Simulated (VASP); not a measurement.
# Mg3Zn13Si16P32 (P1) in VASP: single point with HSE06

Aim: the single point of Mg3Zn13Si16P32 with HSE06.

All numbers are computed with VASP 6.6.1; they aren't measurements. Logs are shortened: lines on timing, memory, paths and dates and some standing lists are left out, and cuts for length are marked.

### Step 1. The cell of the first run

The typed cell holds 64 atoms: a = 10.820 Å, b = 10.813 Å, c = 10.438 Å, α = 90.00°, β = 90.00°, γ = 90.00°.

### Step 2. Single point, HSE06

The input, POSCAR:

```
Mg3Zn13Si16P32
1.0
   10.8196680000     -0.0000560000     -0.0000140000
   -0.0000560000     10.8133070000     -0.0000140000
   -0.0000130000     -0.0000130000     10.4383830000
Zn Mg Si P
13 3 16 32
Direct
    0.9991860000      0.0005940000      0.0011120000
    0.9992060000      0.4990280000      0.0010100000
    0.4987770000      0.5010090000      0.0016200000
    0.0004970000      0.2510050000      0.2505850000
    0.0000260000      0.7489180000      0.2501760000
    0.4982640000      0.2499580000      0.2506500000
    0.5010190000      0.7494480000      0.2504880000
    0.2488590000      0.9981770000      0.7501250000
    0.2496960000      0.5000290000      0.7506300000
    0.7518090000      0.0001930000      0.7504060000
    0.2494400000      0.2496630000      0.5001750000
    0.2493220000      0.7503800000      0.4997510000
    0.7502050000      0.7513120000      0.5002080000
    0.4995630000      0.0006660000      0.9997200000
    0.7479130000      0.4993240000      0.7496220000
    0.7471190000      0.2485590000      0.4987980000
    0.0029870000      0.9975710000      0.5002850000
    0.0050900000      0.5024780000      0.4989520000
    0.4973210000      0.9978960000      0.4999920000
    0.4944180000      0.5036650000      0.4959730000
    0.2477530000      0.9999040000      0.2505660000
    0.2496440000      0.5006280000      0.2480470000
    0.7529900000      0.9981650000      0.2511930000
    0.7496510000      0.5033970000      0.2486510000
    0.2472130000      0.2530330000      0.0007930000
    0.2475620000      0.7478580000      0.0002490000
    0.7521910000      0.2504050000      0.0019910000
    0.7531650000      0.7499490000      0.9986280000
    0.0050150000      0.2483270000      0.7504480000
    0.0025440000      0.7527500000      0.7502810000
    0.4942470000      0.2502150000      0.7502820000
    0.4975480000      0.7507500000      0.7478290000
    0.1316860000      0.1258610000      0.1250750000
    0.1303120000      0.6227370000      0.1240090000
    0.6406550000      0.1295600000      0.1328670000
    0.6335630000      0.6267920000      0.1226060000
    0.1194880000      0.1221220000      0.6247550000
    0.1192870000      0.6269820000      0.6253940000
    0.6081930000      0.1186930000      0.6317090000
    0.6088890000      0.6297000000      0.6174930000
    0.3667780000      0.3749010000      0.1249650000
    0.3600900000      0.8689810000      0.1299150000
    0.8673580000      0.3764080000      0.1260840000
    0.8674270000      0.8737780000      0.1247080000
    0.3737660000      0.1163100000      0.3744490000
    0.3709750000      0.6198020000      0.3722660000
    0.8817520000      0.1103830000      0.3715270000
    0.8748390000      0.6174310000      0.3761860000
    0.1265050000      0.3833940000      0.3737870000
    0.1252910000      0.8808270000      0.3750240000
    0.6180670000      0.3911890000      0.3691090000
    0.6249480000      0.8827250000      0.3749760000
    0.1235380000      0.3689230000      0.8759830000
    0.1253910000      0.8685900000      0.8763060000
    0.6179400000      0.3596900000      0.8810880000
    0.6302480000      0.8608980000      0.8687680000
    0.3813180000      0.3764610000      0.6230170000
    0.3791530000      0.8746340000      0.6247290000
    0.8967180000      0.3745580000      0.6239760000
    0.8833380000      0.8753250000      0.6248880000
    0.3649490000      0.1386050000      0.8708930000
    0.3745390000      0.6327540000      0.8750700000
    0.8756180000      0.1335440000      0.8744470000
    0.8823770000      0.6372970000      0.8787190000
```

The input, INCAR.step1:

```
ALGO     = Normal         # electronic algorithm
EDIFF    = 1E-5           # SCF threshold, eV
ENCUT    = 520            # plane-wave cutoff, eV
GGA      = PE             # functional
ISIF     = 2              # what is computed and relaxed
ISMEAR   = -1             # smearing method
LASPH    = T              # aspherical terms in the spheres
LCHARG   = F              # write CHGCAR
LREAL    = Auto         
LUSENCCL = F            
LWAVE    = T              # write WAVECAR
NBANDS   = 231            # bands
NELM     = 80             # most SCF steps
PREC     = Accurate       # precision mode
SIGMA    = 0.05           # smearing width, eV
```

The input, INCAR.step2:

```
ALGO     = Normal         # electronic algorithm
EDIFF    = 1E-6           # SCF threshold, eV
ENCUT    = 520            # plane-wave cutoff, eV
GGA      = PE             # functional
HFSCREEN = 0.2079         # screening, 1/A
ISIF     = 2              # what is computed and relaxed
ISMEAR   = -1             # smearing method
ISTART   = 1            
LASPH    = T              # aspherical terms in the spheres
LCHARG   = F              # write CHGCAR
LHFCALC  = T              # exact exchange
LREAL    = Auto         
LUSENCCL = F            
LWAVE    = F              # write WAVECAR
NBANDS   = 231            # bands
NELM     = 80             # most SCF steps
PREC     = Accurate       # precision mode
PRECFOCK = Fast         
SIGMA    = 0.05           # smearing width, eV
```

The input, KPOINTS:

```
k-points
0
Gamma
  1 1 1
```

Potentials or basis: VASP PAW PBE potentials, release 64 (Zn, Mg, Si, P).

Started as:

```console
> cat potpaw_PBE.64/Zn/POTCAR potpaw_PBE.64/Mg/POTCAR potpaw_PBE.64/Si/POTCAR potpaw_PBE.64/P/POTCAR > POTCAR
> cp INCAR.step1 INCAR
> mpirun -np 1 vasp_gam > vasp.out
> cp INCAR.step2 INCAR
> mpirun -np 1 vasp_gam > vasp.out
```

OUTCAR:

```text
EDIFF = 1E-6
   ENCUT = 520
   GGA = PE
   HFSCREEN = 0.2079
   ISIF = 2
   ISMEAR = -1
   ISTART = 1
   LASPH = T
   LHFCALC = T
   LREAL = Auto
   NELM = 80
   PREC = Accurate
   PRECFOCK = Fast

 ion  position               nearest neighbor table
   1  0.999  0.001  0.001-  33 2.36  44 2.36  54 2.37  63 2.37
   2  0.999  0.499  0.001-  34 2.33  64 2.34  53 2.34  43 2.34
   3  0.499  0.501  0.002-  41 2.36  36 2.36  55 2.36  62 2.36
   4  0.000  0.251  0.251-  47 2.36  49 2.36  33 2.36  43 2.37
   5  0.000  0.749  0.250-  50 2.36  34 2.36  48 2.36  44 2.37
   6  0.498  0.250  0.251-  51 2.35  41 2.36  45 2.36  35 2.36
[... 56 lines left out ...]
  63  0.876  0.134  0.874-  27 2.27  29 2.28  10 2.36   1 2.37
  64  0.882  0.637  0.879-  28 2.24  30 2.25   2 2.34  15 2.48

  LATTYP: Found a simple orthorhombic cell.
 ALAT       =    10.4383830000
 B/A-ratio  =     1.0359178237
 C/A-ratio  =     1.0365272093

  Lattice vectors:

 A1 = (  -0.0000130000,  -0.0000130000,  10.4383830000)
 A2 = (   0.0000560000, -10.8133070000,   0.0000140000)
 A3 = (  10.8196680000,  -0.0000560000,  -0.0000140000)

Analysis of symmetry for initial positions (statically):
=====================================================================
 Subroutine PRICEL returns:
 Original cell was already a primitive cell.

 Routine SETGRP: Setting up the symmetry group for a
 simple orthorhombic supercell.

 Subroutine GETGRP returns: Found  1 space group operations
 (whereof  1 operations were pure point group operations)
 out of a pool of  8 trial point group operations.

The static configuration has the point symmetry C_1 .

Analysis of symmetry for dynamics (positions and initial velocities):
=====================================================================
 Subroutine PRICEL returns:
 Original cell was already a primitive cell.

 Routine SETGRP: Setting up the symmetry group for a
 simple orthorhombic supercell.

 Subroutine GETGRP returns: Found  1 space group operations
 (whereof  1 operations were pure point group operations)
 out of a pool of  8 trial point group operations.

The dynamic configuration has the point symmetry C_1 .

 Subroutine INISYM returns: Found  1 space group operations
 (whereof  1 operations are pure point group operations),
 and found     1 'primitive' translations

----------------------------------------------------------------------------------------

                                     Primitive cell

  volume of cell :    1221.2531

  direct lattice vectors                    reciprocal lattice vectors
    10.819668000 -0.000056000 -0.000014000     0.092424278  0.000000479  0.000000115
    -0.000056000 10.813307000 -0.000014000     0.000000479  0.092478647  0.000000115
    -0.000013000 -0.000013000 10.438383000     0.000000124  0.000000124  0.095800279

  length of vectors
    10.819668000 10.813307000 10.438383000     0.092424278  0.092478647  0.095800279

  position of ions in fractional coordinates (direct lattice)
     0.999186000  0.000594000  0.001112000
     0.999206000  0.499028000  0.001010000
     0.498777000  0.501009000  0.001620000
     0.000497000  0.251005000  0.250585000
     0.000026000  0.748918000  0.250176000
     0.498264000  0.249958000  0.250650000
[... 56 lines left out ...]
     0.875618000  0.133544000  0.874447000
     0.882377000  0.637297000  0.878719000

  ion indices of the primitive-cell ions
   primitive index   ion index
                 1           1
                 2           2
                 3           3
                 4           4
                 5           5
                 6           6
[... 56 lines left out ...]
                63          63
                64          64

----------------------------------------------------------------------------------------

 KPOINTS: k-points

Automatic generation of k-mesh.
 Grid dimensions read from file:
 generate k-points for:    1    1    1

 Generating k-lattice:

  Cartesian coordinates                     Fractional coordinates (reciprocal lattice)
     0.092424278  0.000000479  0.000000115     1.000000000 -0.000000000  0.000000000
     0.000000479  0.092478647  0.000000115    -0.000000000  1.000000000  0.000000000
     0.000000124  0.000000124  0.095800279     0.000000000  0.000000000  1.000000000

  Length of vectors
     0.092424278  0.092478647  0.095800279

  Shift w.r.t. Gamma in fractional coordinates (k-lattice)
     0.000000000  0.000000000  0.000000000

 Subroutine IBZKPT returns following result:
 ===========================================

 Found      1 irreducible k-points:

 Following reciprocal coordinates:
            Coordinates               Weight
  0.000000  0.000000  0.000000      1.000000
   k-points           NKPTS =      1   k-points in BZ     NKDIM =      1   number of bands    NBANDS=    231
   number of dos      NEDOS =    301   number of ions     NIONS =     64
   total plane-waves  NPLWV = 512000
   dimension x,y,z NGX =    80 NGY =   80 NGZ =   80
   dimension x,y,z NGXF=   160 NGYF=  160 NGZF=  160
   ions per type =              13   3  16  32
   NGX,Y,Z   is equivalent  to a cutoff of  12.29, 12.30, 12.74 a.u.
   NGXF,Y,Z  is equivalent  to a cutoff of  24.58, 24.60, 25.48 a.u.
 SYSTEM =  unknown system
   PREC   = accura    normal or accurate (medium, high low for compatibility)
   ISTART =      1    job   : 0-new  1-cont  2-samecut
   ICHARG =      0    charge: 1-file 2-atom 10-const
   ISPIN  =      1    spin polarized calculation?
   LNONCOLLINEAR =      F non collinear calculations
   LSORBIT =      F    spin-orbit coupling
   LASPH  =      T    aspherical Exc in radial PAW
   ENCUT  =  520.0 eV  38.22 Ry    6.18 a.u.  20.12 20.11 19.41*2*pi/ulx,y,z
   NELM   =     80;   NELMIN=  2; NELMDL=  0     # of ELM steps
   EDIFF  = 0.1E-05   stopping-criterion for ELM
   LREAL  =      T    real-space projection
   EDIFFG = 0.1E-04   stopping-criterion for IOM
   NSW    =      0    number of steps for IOM
   IBRION =     -1    ionic relax: 0-MD 1-quasi-New 2-CG
   NFREE  =      0    steps in history (QN), initial steepest desc. (CG)
   ISIF   =      2    stress and relaxation
   ISYM   =      3    0-nonsym 1-usesym 2-fastsym
   POTIM  = 0.5000    time-step for ionic-motion
   TEBEG  =    0.0;   TEEND  =   0.0 temperature during run
   PSTRESS=    0.0 pullay stress
   NELECT =     386.0000    total number of electrons
   NUPDOWN=      -1.0000    fix difference up-down
   EMIN   =  10.00;   EMAX   =-10.00  energy-range for DOS
   EFERMI =   0.00;   METHOD = LEGACY
   ISMEAR =    -1;   SIGMA  =   0.05  broadening in eV -4-tet -1-fermi 0-gaus
   EFERMI_NEDOS =   21; number of points for ismear=-14 and -15
   IALGO  =     38    algorithm
   IMIX   =      1    mixing-type and parameters
     AMIX     =   0.40;   BMIX     =  1.00
     AMIX_MAG =   1.60;   BMIX_MAG =  1.00
  volume/ion in A,a.u.               =      19.08       128.77
  Fermi-wavevector in a.u.,A,eV,Ry     =   1.115155  2.107338 16.919816  1.243571
  Thomas-Fermi vector in A             =   2.251757
   LORBIT       =      0    0 simple, 1 ext, 2 COOP (PROOUT), +10 PAW based schemes
   GGA     = PE    functional components
   LHFCALC =     T    Hartree Fock is set to
   PRECFOCK=fast      Normal, Fast or Accurate (Low or Medium for compatibility)
   ENCUT4O =  -1.0   cutoff for four orbital integrals eV
   NKREDX  =     1    reduce k-point grid by
   NKREDY  =     1    reduce k-point grid by
   NKREDZ  =     1    reduce k-point grid by
   AEXX    =    0.2500 exact exchange contribution
   HFSCREEN=    0.2079 screening length (either q_TF or 0.3 A-1)
   HFSCREENC=   0.2079 screening length for correlation (either q_TF or 0.3 A-1)
   ENCUTFOCK=  -1.0 apply spherical cutoff to Coloumb kernel
   IVDW    =     0    specifies the selected vdW correction
   LEPSILON=     F    determine dielectric tensor
   LRPA    =     F    only Hartree local field effects (RPA)
 non-spin polarized calculation
  energy-cutoff  :      520.00
  volume of cell :     1221.25
 maximum number of plane-waves:     16426
  NGX = 42; NGY = 42; NGZ = 40

 number of electron     386.0000073 magnetization

 Free energy of the ion-electron system (eV)
  ---------------------------------------------------
  ext. energy  EPLUGINS =         0.00000000
  ---------------------------------------------------
  free energy    TOTEN  =      -349.45376616 eV

  energy without entropy =     -349.45376615  energy(sigma->0) =     -349.45376615

 E-fermi :   5.1124     XC(G=0):  -8.0426

 val. band max:        4.1160465262   @ k =   0.0000   0.0000   0.0000
 cond. band min:       6.1029587288   @ k =   0.0000   0.0000   0.0000
 fundamental gap:      1.9869122026
 Fermi energy:         5.1124143489

 k-point     1 :       0.0000    0.0000    0.0000
  band No.  band energies     occupation
      1     -10.1490      2.00000
      2      -9.3575      2.00000
      3      -9.3464      2.00000
      4      -9.3283      2.00000
      5      -9.3219      2.00000
      6      -9.0665      2.00000
[... 197 lines left out ...]
    204       7.0163      0.00000
    205       7.0723      0.00000
 [bands above 205 left out]

------------------------ aborting loop because EDIFF is reached ----------------------------------------

  FORCE on cell =-STRESS in cart. coord.  units (eV):
  Direction    XX          YY          ZZ          XY          YZ          ZX
  --------------------------------------------------------------------------------------
  -------------------------------------------------------------------------------------
  Total       13.6831660     13.7581689      9.4194256      0.3293412      0.3216625      0.5741673
  in kB       17.9511172     18.0495144     12.3574627      0.4320669      0.4219930      0.7532573
  external PRESSURE =      16.1193648 kB  Pullay stress =       0.0000000 kB

 VOLUME and BASIS-vectors are now :
 -----------------------------------------------------------------------------
  energy-cutoff  :      520.00
  volume of cell :     1221.25
      direct lattice vectors                 reciprocal lattice vectors
    10.819668000 -0.000056000 -0.000014000     0.092424278  0.000000479  0.000000115
    -0.000056000 10.813307000 -0.000014000     0.000000479  0.092478647  0.000000115
    -0.000013000 -0.000013000 10.438383000     0.000000124  0.000000124  0.095800279

 POSITION                                       TOTAL-FORCE (eV/Angst)
 -----------------------------------------------------------------------------------
     10.81086      0.00637      0.01159         0.007667     -0.015354     -0.024945
     10.81105      5.39609      0.01052         0.002462     -0.025115     -0.023391
      5.39657      5.41754      0.01690        -0.002831     -0.008224     -0.028955
      0.00536      2.71419      2.61570        -0.006032      0.005246     -0.022454
      0.00024      8.09828      2.61142        -0.009790      0.001625     -0.024772
      5.39103      2.70284      2.61637        -0.013674     -0.000294     -0.034005
[... 56 lines left out ...]
      9.47388      1.44399      9.12780         0.030337      0.515874      0.004052
      9.54698      6.89123      9.17238        -0.150924      0.343831     -0.135384
 -----------------------------------------------------------------------------------
    total drift:                               -0.005247      0.014638     -0.007979

  FREE ENERGIE OF THE ION-ELECTRON SYSTEM (eV)
  ---------------------------------------------------
  free  energy   TOTEN  =      -349.4537661568 eV

  energy  without entropy=     -349.4537661463  energy(sigma->0) =     -349.45376615
```

Wall time 9.7 min (1 × NVIDIA H100 80GB with 1 thread of Intel Xeon Platinum 8481C at 2.70GHz (Sapphire Rapids), shared host); peak memory 1.7 GiB.

Results:

| Property | Result |
| --- | --- |
| Free energy | -349.4538 eV |
| Pressure | 1.6 GPa |
| Largest force | 0.542 eV/Å |
| Band gap on the k mesh | 1.99 eV |

Forces in eV/Å, atoms in the order of the input:
```
Zn   0.008 -0.015 -0.025
Zn   0.002 -0.025 -0.023
Zn  -0.003 -0.008 -0.029
Zn  -0.006  0.005 -0.022
Zn  -0.010  0.002 -0.025
Zn  -0.014  0.000 -0.034
Zn  -0.021 -0.002 -0.027
Zn  -0.009  0.005 -0.006
Zn  -0.012 -0.001 -0.025
Zn  -0.011  0.003 -0.038
Zn  -0.004 -0.011 -0.029
Zn   0.003 -0.015 -0.025
Zn   0.009 -0.016 -0.021
Mg   0.024  0.025  0.020
Mg   0.043  0.043  0.012
Mg   0.047  0.039  0.020
Si  -0.079 -0.041 -0.004
Si  -0.075 -0.070 -0.023
Si  -0.080 -0.027  0.005
Si  -0.050 -0.034  0.003
Si  -0.053 -0.087 -0.008
Si  -0.059 -0.070  0.009
Si  -0.019 -0.058  0.003
Si  -0.049 -0.084 -0.015
Si  -0.065 -0.045 -0.001
Si  -0.062 -0.017 -0.007
Si  -0.083 -0.062 -0.017
Si  -0.091 -0.063  0.000
Si  -0.057 -0.041 -0.007
Si  -0.052 -0.072 -0.023
Si  -0.037 -0.092 -0.001
Si  -0.027 -0.096  0.005
P    0.495  0.036  0.023
P    0.511  0.013  0.026
P    0.332 -0.119 -0.141
P    0.542  0.019 -0.005
P   -0.439  0.042  0.010
P   -0.444  0.066  0.032
P   -0.322  0.166 -0.097
P   -0.334 -0.065  0.140
P   -0.447  0.036  0.018
P   -0.322  0.160 -0.086
P   -0.448  0.077  0.012
P   -0.467  0.082  0.027
P    0.063 -0.466  0.015
P    0.063 -0.458  0.003
P   -0.092 -0.341  0.131
P    0.056 -0.451  0.043
P    0.019  0.530  0.007
P    0.022  0.528 -0.005
P    0.117  0.346  0.126
P    0.035  0.515  0.011
P    0.050 -0.468  0.020
P    0.061 -0.448  0.021
P    0.161 -0.318 -0.095
P   -0.066 -0.323  0.108
P    0.505  0.027  0.010
P    0.516  0.024  0.021
P    0.154 -0.030 -0.040
P    0.523  0.027  0.024
P    0.147  0.351  0.109
P    0.022  0.516  0.018
P    0.030  0.516  0.004
P   -0.151  0.344 -0.135
```

Caveat: the k points lie up to 0.60 Å⁻¹ apart; the PAW data sets were made with another functional, which shifts forces and pressure a little; an odd mesh through Γ misses points on the zone boundary, where band edges can lie.
